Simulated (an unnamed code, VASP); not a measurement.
## NiSO: VASP beside the unnamed code

```
Ni O S
1.0
     3.41443    0.00000    0.00000
    -1.70721    2.95698    0.00000
     0.00000    0.00000   29.09659
Ni O S
1 1 1
Direct
  0.33333 0.66667 0.30940
  0.66667 0.33333 0.33838
  0.66667 0.33333 0.28017
```

Alike in both runs: task single point; functional PBE0; k mesh 6 × 6 × 1; no spin polarisation.

|  | VASP | unnamed code |
| --- | --- | --- |
| version | VASP 6.6.1 | unnamed code |
| potentials or method | VASP PAW PBE potentials, release 64 (Ni, O, S) | plane waves, PAW |
| plane-wave cutoff (eV) | 520 | 420 |
| occupations | gaussian, width 0.01 eV | fixed |
| valence electrons in the cell | 22 | 30 |

```tsv
	VASP	unnamed code	unnamed code less VASP
gap on the k mesh at the Fermi level (eV)	0.88	0.83	-0.047
rms of the force components (eV/Å)	0.385	0.352	-0.0326
```

Atom by atom the forces differ by 0.041 eV/Å (rms over components). VASP's potentials hold 22 valence electrons a cell and the unnamed code's 30, so a difference there can come from the potentials and not from the codes. The unnamed code's warnings: stress exchange threshold loose, stress scf threshold loose.

Time and hardware:

- unnamed code: 98 s of wall time on 4 threads of an Arm Neoverse V2, started by `dft run input.yaml --threads 4 --pin off --max-ram 5529MiB --backend cpu --events-out ev --progress --plain --runs-dir out`.

Each time is that of a single run on a host shared with other jobs, which can slow it. A time includes anything else that the run computed. The unnamed code was a development build. These times show the scale of the cost.
